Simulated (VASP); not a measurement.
The system is Rb.

```
Rb
1.0
    -2.80250    2.80250    2.80250
     2.80250   -2.80250    2.80250
     2.80250    2.80250   -2.80250
Rb
1
Cartesian
  0.0000 0.0000 0.0000
```

| Property | Result |
| --- | --- |
| Program | VASP 6.6.1 |
| Task | relaxation of cell and atoms |
| Functional | LDA |
| Potentials or basis | VASP PAW LDA potentials, release 64 (Rb_sv) |
| Cutoff | 500 eV |
| k mesh | 5 × 5 × 5 |
| Occupations | gaussian, width 0.02 eV |
| Spin | no spin polarisation |

At the start: pressure -0.4 GPa; volume 88.04 Å³/atom.

**Question.** How do energy, volume and symmetry change on relaxing?

**Answer.** Over 4 steps the energy falls by 14.3 meV/atom and the volume is 76.83 Å³/atom (-12.7 %); space group Im-3m (No. 229, to 0.1 Å) before and after.

Step by step:
```csv
step,energy change (eV),largest force (eV/Å),pressure (GPa),volume (Å³)
1,0.0000,0.0000,-0.38,88.04
2,-0.0056,0.0000,-0.31,85.44
3,-0.0140,0.0000,-0.07,78.70
4,-0.0143,0.0000,0.01,76.83
```

Final structure:
```cif
data_structure
_symmetry_space_group_name_H-M 'P 1'
_symmetry_Int_Tables_number 1
_cell_length_a 4.6385
_cell_length_b 4.6385
_cell_length_c 4.6385
_cell_angle_alpha 109.471
_cell_angle_beta 109.471
_cell_angle_gamma 109.471
_cell_volume 76.83
loop_
_atom_site_label
_atom_site_type_symbol
_atom_site_fract_x
_atom_site_fract_y
_atom_site_fract_z
_atom_site_occupancy
Rb1 Rb 0.00000 0.00000 0.00000 1
```

The LDA cell relaxation behind this took 32 s of wall time on one MPI rank of Intel Xeon 8259CL. The command was `mpirun -np 1 vasp_std > vasp.out`. The host was shared with other jobs.
